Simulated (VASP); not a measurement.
Wanted: the native input for a VASP 6.6.1 run.

- Task: single point
- Functional: PBE
- Potentials or basis: VASP PAW PBE potentials, release 64 (Ca_sv, Pt)
- Cutoff: 400 eV
- k mesh: 1 × 1 × 1, shifted
- Occupations: fermi-dirac, width 0.1465 eV
- Spin: no spin polarisation
- Dipole correction: no
- Further INCAR settings: ALGO = Normal; EDIFF = 1e-06; NBANDS = 105; ISYM = 0

The structure of CaPt5 lies in POSCAR:

```
CaPt5
1.0
    7.3227100000      0.0239460000      0.0444980000
    0.0239460000      7.1988030000      0.0161070000
    0.0444980000      0.0161070000      7.0987880000
Ca Pt
3 15
Direct
    0.4760846097      0.8154890514      0.4821287951
    0.1505096240      0.1351655948      0.7392690852
    0.6279809267      0.2876165926      0.4467733737
    0.5503511137      0.2613208783     -0.0027460489
    0.0980855516      0.7838677698      0.3304519914
    0.8617165075      0.4320942014      0.7504379054
    0.0577342471      0.3822971894      0.4634222463
    0.7469281767      0.9374071017      0.2290309802
    0.2209501527      0.5210251391      0.8905937194
    0.7512801459      1.0275535259      0.8385447955
    0.4756482571      0.9005045820      0.0289961014
    0.3122576550      0.1667854444      0.2101645726
    0.3626160576      0.5313123436      0.2256722504
    0.7449272551      0.5765832732      0.1867247198
    0.0111111673      0.7759786956      0.9795846680
    0.9864415346      0.3034977333      0.1233797779
    0.5353967341      0.6001050583      0.7818523421
    0.8203991487      0.7758753843      0.5606058180
```

These files were run (other wordings do the same):

INCAR

```
  PREC = Accurate
  ENCUT = 400
  EDIFF = 1E-6
  ISMEAR = -1
  SIGMA = 0.1465
  LREAL = F
  LASPH = T
  NELM = 120
  ALGO = Normal
  ISIF = 2
  LWAVE = F
  LCHARG = T
  GGA = PE
  LELF = T
  LVHAR = T
  ISYM = 0
  NBANDS = 105
  GGA_COMPAT = F
```

KPOINTS

```
Automatic mesh
0
Gamma
  1 1 1
  0.25 0.25 0.25
```

Potentials or basis: VASP PAW PBE potentials, release 64 (Ca_sv, Pt).

Command:

```sh
$ cat potpaw_PBE.64/Ca_sv/POTCAR potpaw_PBE.64/Pt/POTCAR > POTCAR
$ mpirun -np 1 vasp_std > vasp.out
```

It gave:

The pressure is -2.8 GPa and the largest force is 4.032 eV/Å.

Caveat: the k points lie up to 0.89 Å⁻¹ apart, too coarse for converged energies, forces and pressures; the atoms stand as in a frame of molecular dynamics.

It took 76 s on 1 thread of Intel(R) Xeon(R) Processor (Emerald Rapids), with other jobs on the host, peak memory 0.32 GiB.
